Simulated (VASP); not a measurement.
# Ga23N24 (a cell with a defect) in VASP: single point with PBE

Aim: the single point of Ga23N24 (a cell with a defect) with PBE.

Everything below comes from runs of VASP 6.6.1. Logs are shortened: lines on timing, memory, paths and dates and some standing lists are left out, and cuts for length are marked.

**1. The cell of the first run**

The cell holds a defect, 47 atoms: a = 6.360 Å, b = 9.540 Å, c = 10.332 Å, α = 90.00°, β = 90.00°, γ = 120.00°.

**2. Single point, PBE (atoms taken out, then relaxed in part)**

INCAR

```
SYSTEM = Ga23N24
PREC = Accurate
ENCUT = 520
EDIFF = 1E-6
ISMEAR = -1
SIGMA = 0.01
LREAL = Auto
LASPH = .TRUE.
NELM = 60
ALGO = Normal
ISIF = 2
LWAVE = .FALSE.
LCHARG = .FALSE.
GGA = PE
NELECT = 422.0
NBANDS = 238
LUSENCCL = .FALSE.
```

KPOINTS

```
regular mesh
0
G
  4 3 2
  0 0 0
```

POSCAR

```
Ga23N24
1.0
    6.3600000000      0.0000000000      0.0000000000
   -4.7700000000      8.2618823520      0.0000000000
    0.0000000000      0.0000000000     10.3320000000
Ga N
23 24
Direct
    0.1661590604      0.2216796071      0.4948938338
    0.1678473918      0.5502267736     -0.0024082657
    0.1666933064      0.5552575638      0.5001519702
    0.1725844579      0.8990456648     -0.0031952990
    0.1679110104      0.8897095373      0.5006328382
    0.6621751332      0.2161769457     -0.0049343594
    0.6657108644      0.2205481821      0.5006187366
    0.6593084762      0.5515184470     -0.0027746180
    0.6666865972      0.5554682143      0.4998216111
    0.6711419941      0.8946435847     -0.0041379347
    0.6661226945      0.8890503199      0.5004556844
    0.3314184945      0.1141309203      0.2443301620
    0.3324130210      0.1134589587      0.7576509453
    0.3299747289      0.4396713898      0.2447027827
    0.3307296797      0.4410138240      0.7553361634
    0.3329616377      0.7777332455      0.2471059502
    0.3332062563      0.7778871951      0.7543698129
    0.8396744657      0.1134566482      0.2435964757
    0.8373211164      0.1128228671      0.7576508153
    0.8321228692      0.4425302240      0.2469327857
    0.8331721332      0.4434842953      0.7511374268
    0.8339905410      0.7783205618      0.2471753775
    0.8324436788      0.7766269396      0.7524158663
    0.1668251666      0.2222777050      0.2035743721
    0.1660678397      0.2218505438      0.6836432016
    0.1661223411      0.5555521703      0.1886093817
    0.1660444828      0.5560036223      0.6871340802
    0.1669497876      0.8887438792      0.1884366585
    0.1656252985      0.8880755759      0.6877627481
    0.6665828242      0.2217887737      0.1876661555
    0.6676752044      0.2231151079      0.6869205328
    0.6682073074      0.5562201882      0.1882743376
    0.6677550428      0.5551067869      0.6868800018
    0.6651012733      0.8874761151      0.1877494896
    0.6656898091      0.8872509667      0.6877808231
    0.3352425316      0.1093533202      0.4381947828
    0.3376247579      0.1110549254      0.9373856264
    0.3360688326      0.4478039176      0.4383348872
    0.3447147942      0.4584185372      0.9343386302
    0.3324098510      0.7771691348      0.4371807467
    0.3268581275      0.7750221385      0.9412275886
    0.8285028740      0.1087157771      0.4378328770
    0.8242323683      0.1073389994      0.9373452267
    0.8330965842      0.4439793313      0.4368274237
    0.8332893474      0.4441696100      0.9385139221
    0.8340156424      0.7781166943      0.4372283028
    0.8368616360      0.7787120475      0.9396294418
```

Potentials or basis: VASP PAW PBE potentials, release 64 (Ga_d, N).

Started as:

```
cat potpaw_PBE.64/Ga_d/POTCAR potpaw_PBE.64/N/POTCAR > POTCAR
mpirun -np 1 vasp_std > vasp.out
```

OUTCAR:

```text
SYSTEM = Ga23N24
   PREC = Accurate
   ENCUT = 520
   EDIFF = 1E-6
   ISMEAR = -1
   LREAL = Auto
   LASPH = .TRUE.
   NELM = 60
   ISIF = 2
   GGA = PE
   NELECT = 422.0

 ion  position               nearest neighbor table
   1  0.166  0.222  0.495-  36 1.95  25 1.95  42 1.95  38 1.96
   2  0.168  0.550  0.998-  39 1.86  45 1.94  41 1.95  26 1.97
   3  0.167  0.555  0.500-  38 1.93  27 1.93  40 1.95  44 1.95
   4  0.173  0.899  0.997-  37 1.86  47 1.94  41 1.96  28 1.98
   5  0.168  0.890  0.501-  36 1.93  29 1.93  40 1.95  46 1.95
   6  0.662  0.216  0.995-  37 1.88  43 1.89  45 1.97  30 1.99
[... 15 lines left out ...]
  22  0.834  0.778  0.247-  28 1.93  34 1.93  32 1.93  46 1.96
[... 8 lines left out ...]
  31  0.668  0.223  0.687-   7 1.92  21 1.94  19 1.99  13 1.99
  32  0.668  0.556  0.188-  22 1.93  20 1.94  14 1.95   8 1.97
  33  0.668  0.555  0.687-   9 1.93  21 1.95  23 1.95  15 1.99
  34  0.665  0.887  0.188-  16 1.93  22 1.93  18 1.95  10 1.98
  35  0.666  0.887  0.688-  11 1.94  23 1.95  17 1.96  19 2.00
  36  0.335  0.109  0.438-   5 1.93   7 1.93   1 1.95  12 2.00
  37  0.338  0.111  0.937-   4 1.86  13 1.86   6 1.88
  38  0.336  0.448  0.438-   9 1.93   3 1.93   1 1.96  14 2.00
  39  0.345  0.458  0.934-   8 1.85  15 1.86   2 1.86
  40  0.332  0.777  0.437-   3 1.95   5 1.95  11 1.95  16 1.96
  41  0.327  0.775  0.941-  17 1.93   2 1.95   4 1.96  10 1.98
  42  0.829  0.109  0.438-  11 1.93   7 1.93   1 1.95  18 2.01
  43  0.824  0.107  0.937-  19 1.86  10 1.86   6 1.89
  44  0.833  0.444  0.437-   9 1.95   3 1.95   7 1.96  20 1.96
  45  0.833  0.444  0.939-  21 1.94   2 1.94   8 1.94   6 1.97
  46  0.834  0.778  0.437-   9 1.95   5 1.95  11 1.95  22 1.96
  47  0.837  0.779  0.940-  23 1.93   4 1.94  10 1.96   8 1.97

  LATTYP: Found a simple monoclinic cell.
 ALAT       =     6.3600000000
 B/A-ratio  =     1.6245283019
 C/A-ratio  =     1.3228756555
 COS(beta)  =    -0.1889822365

  Lattice vectors:

 A1 = (   6.3600000000,   0.0000000000,   0.0000000000)
 A2 = (   0.0000000000,   0.0000000000,  10.3320000000)
 A3 = (  -1.5900000000,  -8.2618823520,   0.0000000000)

Analysis of symmetry for initial positions (statically):
=====================================================================
 Subroutine PRICEL returns:
 Original cell was already a primitive cell.

 Routine SETGRP: Setting up the symmetry group for a
 simple monoclinic supercell.

 Subroutine GETGRP returns: Found  1 space group operations
 (whereof  1 operations were pure point group operations)
 out of a pool of  4 trial point group operations.

The static configuration has the point symmetry C_1 .

Analysis of symmetry for dynamics (positions and initial velocities):
=====================================================================
 Subroutine PRICEL returns:
 Original cell was already a primitive cell.

 Routine SETGRP: Setting up the symmetry group for a
 simple monoclinic supercell.

 Subroutine GETGRP returns: Found  1 space group operations
 (whereof  1 operations were pure point group operations)
 out of a pool of  4 trial point group operations.

The dynamic configuration has the point symmetry C_1 .

 Subroutine INISYM returns: Found  1 space group operations
 (whereof  1 operations are pure point group operations),
 and found     1 'primitive' translations

----------------------------------------------------------------------------------------

                                     Primitive cell

  volume of cell :     542.9008

  direct lattice vectors                    reciprocal lattice vectors
     6.360000000  0.000000000  0.000000000     0.157232704  0.090778344 -0.000000000
    -4.770000000  8.261882352  0.000000000     0.000000000  0.121037792  0.000000000
     0.000000000  0.000000000 10.332000000     0.000000000 -0.000000000  0.096786682

  length of vectors
     6.360000000  9.540000000 10.332000000     0.181556688  0.121037792  0.096786682

  position of ions in fractional coordinates (direct lattice)
     0.166159060  0.221679607  0.494893834
     0.167847392  0.550226774  0.997591734
     0.166693306  0.555257564  0.500151970
     0.172584458  0.899045665  0.996804701
     0.167911010  0.889709537  0.500632838
     0.662175133  0.216176946  0.995065641
[... 39 lines left out ...]
     0.834015642  0.778116694  0.437228303
     0.836861636  0.778712048  0.939629442

  ion indices of the primitive-cell ions
   primitive index   ion index
                 1           1
                 2           2
                 3           3
                 4           4
                 5           5
                 6           6
[... 39 lines left out ...]
                46          46
                47          47

----------------------------------------------------------------------------------------

 KPOINTS: regular mesh

Automatic generation of k-mesh.
 Grid dimensions read from file:
 generate k-points for:    4    3    2

 Generating k-lattice:

  Cartesian coordinates                     Fractional coordinates (reciprocal lattice)
     0.039308176  0.022694586 -0.000000000     0.250000000  0.000000000  0.000000000
     0.000000000  0.040345931  0.000000000     0.000000000  0.333333333  0.000000000
     0.000000000 -0.000000000  0.048393341     0.000000000  0.000000000  0.500000000

  Length of vectors
     0.045389172  0.040345931  0.048393341

  Shift w.r.t. Gamma in fractional coordinates (k-lattice)
     0.000000000  0.000000000  0.000000000

 Subroutine IBZKPT returns following result:
 ===========================================

 Found     14 irreducible k-points:

 Following reciprocal coordinates:
            Coordinates               Weight
  0.000000  0.000000  0.000000      1.000000
  0.250000  0.000000  0.000000      2.000000
  0.500000  0.000000  0.000000      1.000000
  0.000000  0.333333  0.000000      2.000000
  0.250000  0.333333  0.000000      2.000000
  0.500000  0.333333  0.000000      2.000000
 -0.250000  0.333333  0.000000      2.000000
  0.000000  0.000000  0.500000      1.000000
  0.250000  0.000000  0.500000      2.000000
  0.500000  0.000000  0.500000      1.000000
  0.000000  0.333333  0.500000      2.000000
  0.250000  0.333333  0.500000      2.000000
  0.500000  0.333333  0.500000      2.000000
 -0.250000  0.333333  0.500000      2.000000
   k-points           NKPTS =     14   k-points in BZ     NKDIM =     14   number of bands    NBANDS=    238
   number of dos      NEDOS =    301   number of ions     NIONS =     47
   total plane-waves  NPLWV = 276480
   dimension x,y,z NGX =    48 NGY =   72 NGZ =   80
   dimension x,y,z NGXF=    96 NGYF=  144 NGZF=  160
   ions per type =              23  24
   NGX,Y,Z   is equivalent  to a cutoff of  12.55, 12.55, 12.87 a.u.
   NGXF,Y,Z  is equivalent  to a cutoff of  25.09, 25.09, 25.74 a.u.
 SYSTEM =  Ga23N24
   PREC   = accura    normal or accurate (medium, high low for compatibility)
   ISTART =      0    job   : 0-new  1-cont  2-samecut
   ICHARG =      2    charge: 1-file 2-atom 10-const
   ISPIN  =      1    spin polarized calculation?
   LNONCOLLINEAR =      F non collinear calculations
   LSORBIT =      F    spin-orbit coupling
   LASPH  =      T    aspherical Exc in radial PAW
   ENCUT  =  520.0 eV  38.22 Ry    6.18 a.u.  11.83 17.74 19.21*2*pi/ulx,y,z
   NELM   =     60;   NELMIN=  2; NELMDL= -5     # of ELM steps
   EDIFF  = 0.1E-05   stopping-criterion for ELM
   LREAL  =      T    real-space projection
   EDIFFG = 0.1E-04   stopping-criterion for IOM
   NSW    =      0    number of steps for IOM
   IBRION =     -1    ionic relax: 0-MD 1-quasi-New 2-CG
   NFREE  =      0    steps in history (QN), initial steepest desc. (CG)
   ISIF   =      2    stress and relaxation
   ISYM   =      2    0-nonsym 1-usesym 2-fastsym
   POTIM  = 0.5000    time-step for ionic-motion
   TEBEG  =    0.0;   TEEND  =   0.0 temperature during run
   PSTRESS=    0.0 pullay stress
   NELECT =     422.0000    total number of electrons
   NUPDOWN=      -1.0000    fix difference up-down
   EMIN   =  10.00;   EMAX   =-10.00  energy-range for DOS
   EFERMI =   0.00;   METHOD = LEGACY
   ISMEAR =    -1;   SIGMA  =   0.01  broadening in eV -4-tet -1-fermi 0-gaus
   EFERMI_NEDOS =   21; number of points for ismear=-14 and -15
   IALGO  =     38    algorithm
   IMIX   =      4    mixing-type and parameters
     AMIX     =   0.40;   BMIX     =  1.00
     AMIX_MAG =   1.60;   BMIX_MAG =  1.00
  volume/ion in A,a.u.               =      11.55        77.95
  Fermi-wavevector in a.u.,A,eV,Ry     =   1.505239  2.844489 30.827326  2.265745
  Thomas-Fermi vector in A             =   2.616114
   LORBIT       =      0    0 simple, 1 ext, 2 COOP (PROOUT), +10 PAW based schemes
   GGA     = PE    functional components
   LHFCALC =     F    Hartree Fock is set to
   AEXX    =    0.0000 exact exchange contribution
   IVDW    =     0    specifies the selected vdW correction
   LEPSILON=     F    determine dielectric tensor
   LRPA    =     F    only Hartree local field effects (RPA)
 non-spin polarized calculation
  energy-cutoff  :      520.00
  volume of cell :      542.90
 maximum number of plane-waves:     14655
   NGX = 23   NGY = 35   NGZ = 39

 number of electron     422.0000017 magnetization

 Free energy of the ion-electron system (eV)
  ---------------------------------------------------
  ext. energy  EPLUGINS =         0.00000000
  ---------------------------------------------------
  free energy    TOTEN  =      -264.39376581 eV

  energy without entropy =     -264.39376581  energy(sigma->0) =     -264.39376581

 E-fermi :   6.8353     XC(G=0): -11.6174

 val. band max:        6.5723003522   @ k =   0.0000   0.0000   0.5000
 cond. band min:       7.1095140710   @ k =   0.0000   0.0000   0.0000
 fundamental gap:      0.5372137188
 Fermi energy:         6.8352987150

 k-point     1 :       0.0000    0.0000    0.0000
  band No.  band energies     occupation
      1     -11.0963      2.00000
      2     -10.5235      2.00000
      3     -10.4708      2.00000
      4     -10.4489      2.00000
      5     -10.3472      2.00000
      6     -10.3448      2.00000
[... 3153 lines left out ...]
    222      10.3145      0.00000
    223      10.4949      0.00000
 [bands above 223 left out]

------------------------ aborting loop because EDIFF is reached ----------------------------------------

  FORCE on cell =-STRESS in cart. coord.  units (eV):
  Direction    XX          YY          ZZ          XY          YZ          ZX
  --------------------------------------------------------------------------------------
  -------------------------------------------------------------------------------------
  Total       54.9226732     54.3226901     55.4529913      0.2156425      0.0396076      0.0209044
  in kB      162.0845912    160.3139561    163.6496350      0.6363914      0.1168875      0.0616918
  external PRESSURE =     162.0160607 kB  Pullay stress =       0.0000000 kB

 VOLUME and BASIS-vectors are now :
 -----------------------------------------------------------------------------
  energy-cutoff  :      520.00
  volume of cell :      542.90
      direct lattice vectors                 reciprocal lattice vectors
     6.360000000  0.000000000  0.000000000     0.157232704  0.090778344 -0.000000000
    -4.770000000  8.261882352  0.000000000     0.000000000  0.121037792  0.000000000
     0.000000000  0.000000000 10.332000000     0.000000000 -0.000000000  0.096786682

 POSITION                                       TOTAL-FORCE (eV/Angst)
 -----------------------------------------------------------------------------------
     -0.00064      1.83149      5.11324         0.000648     -0.005531     -0.008744
     -1.55707      4.54591     10.30712         0.025782     -0.011857     -0.016733
     -1.58841      4.58747      5.16757         0.004429     -0.001564      0.005410
     -3.19081      7.42781     10.29899         0.000022      0.029830     -0.014393
     -3.17600      7.35068      5.17254         0.001278      0.003593      0.007695
      3.18027      1.78603     10.28102        -0.001375     -0.018252     -0.016254
[... 39 lines left out ...]
      1.59272      6.42871      4.51744         0.000589     -0.001713     -0.001527
      1.60798      6.43363      9.70825         0.005420     -0.004863      0.003762
 -----------------------------------------------------------------------------------
    total drift:                                0.001169      0.004977      0.008048

  FREE ENERGIE OF THE ION-ELECTRON SYSTEM (eV)
  ---------------------------------------------------
  free  energy   TOTEN  =      -264.3937658082 eV

  energy  without entropy=     -264.3937658082  energy(sigma->0) =     -264.39376581
```

Run time: 3.5 min. Hardware: 1 × NVIDIA H100 80GB with 1 thread of Intel Xeon 8481C, shared host; peak memory 2.1 GiB.

What came out:

| Item | Value |
| --- | --- |
| Free energy | -264.3938 eV |
| Largest force | 0.038 eV/Å |

Forces in eV/Å, atoms in the order of the input:
```
Ga   0.001 -0.006 -0.009
Ga   0.026 -0.012 -0.017
Ga   0.004 -0.002  0.005
Ga   0.000  0.030 -0.014
Ga   0.001  0.004  0.008
Ga  -0.001 -0.018 -0.016
Ga  -0.001 -0.004  0.008
Ga  -0.026 -0.016 -0.016
Ga  -0.003 -0.002  0.004
Ga   0.001  0.028 -0.012
Ga  -0.001  0.004  0.007
Ga  -0.023  0.017 -0.019
Ga  -0.001  0.003  0.032
Ga   0.000 -0.033 -0.019
Ga   0.000 -0.003  0.035
Ga   0.000 -0.001  0.004
Ga  -0.001  0.003  0.004
Ga   0.022  0.017 -0.021
Ga   0.003  0.005  0.032
Ga   0.000 -0.005  0.002
Ga   0.000 -0.004  0.007
Ga   0.001  0.001  0.004
Ga  -0.002  0.002  0.004
N    0.001 -0.001  0.018
N    0.000  0.003 -0.016
N   -0.005  0.004  0.007
N   -0.003 -0.001 -0.011
N    0.003 -0.007  0.008
N   -0.001 -0.003 -0.012
N   -0.001  0.001  0.009
N    0.000  0.004 -0.017
N    0.005  0.007  0.007
N    0.002  0.001 -0.010
N   -0.003 -0.008  0.008
N    0.001 -0.004 -0.012
N    0.009 -0.005  0.005
N    0.006 -0.009 -0.006
N    0.000  0.013  0.005
N   -0.001  0.018 -0.003
N   -0.001 -0.002 -0.001
N   -0.006 -0.011  0.005
N   -0.009 -0.005  0.006
N   -0.005 -0.008 -0.006
N    0.000  0.002 -0.003
N    0.001  0.009  0.005
N    0.001 -0.002 -0.002
N    0.005 -0.005  0.004
```

Levels at points of the mesh, in eV from the Fermi level:
```tsv
k point	band 208	band 209	band 210	band 211	band 212	band 213	band 214	band 215
(0.00, 0.00, 0.00)	-1.86	-1.18	-0.80	-0.26	0.27	2.30	2.47	2.60
(0.50, 0.00, 0.00)	-1.86	-1.38	-1.11	-0.65	2.50	2.64	3.07	3.17
(0.00, 0.00, 0.50)	-1.93	-1.34	-0.79	-0.26	1.31	1.59	2.43	2.47
(0.50, 0.00, 0.50)	-1.96	-1.41	-1.05	-0.64	2.48	2.60	2.76	2.83
```

Caveat: the cell carries a net charge on a neutralising background, which shifts energy and pressure; the cell differs from its parent crystal (atoms taken out, then relaxed in part); the cell is charged against a uniform background, so pressure and absolute levels hang on convention.
